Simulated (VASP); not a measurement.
CoS:

```xyz
2
Lattice="3.1098 0.0000 0.0000 0.0000 3.1098 0.0000 0.0000 0.0000 3.1098" Properties=species:S:1:pos:R:3 pbc="T T T"
Co    0.0000    0.0000    0.0000
S     1.5549    1.5549    1.5549
```

Base run:

```yaml
Program: VASP 6.6.1
Functional: LDA
Potentials_or_basis: VASP PAW LDA potentials, release 64 (Co, S)
Cutoff: 600 eV
k_mesh: 6 × 6 × 6
Occupations: gaussian, width 0.05 eV
Spin: no spin polarisation
Hubbard_terms: Co d U = 5.0 eV, J = 0.5 eV
```

Its results: pressure -31.0 GPa.

The run is repeated on the same cell with these changes: spin from no spin polarisation to collinear spin, ferromagnetic start; further incar settings from ALGO = Normal; EDIFF = 1e-06; NBANDS = 14 to ALGO = Normal; EDIFF = 1e-06; NBANDS = 18. What comes out?

Pressure -9.0 GPa; net moment 2.77 μB per cell; site moments Co +2.51; S +0.16 μB.

Caveats: the cell stands under tension; an odd number of electrons without spin polarisation forces a metal (at least some runs); a magnetic or distorted state may lie lower (at least some runs); U without spin polarisation on a metal has little footing (at least some runs); a cell with one magnetic atom can't hold antiferromagnetic order, which such compounds often take (at least some runs).

Run times: of two timed runs behind this (LDA+U single point; inputs of 2 atoms), the shorter took 21 s of wall time and the longer 71 s, on one MPI rank of Intel Xeon (Emerald Rapids). Launch command: `mpirun -np 1 vasp_std > vasp.out`. The hosts were shared, so the times are rough.
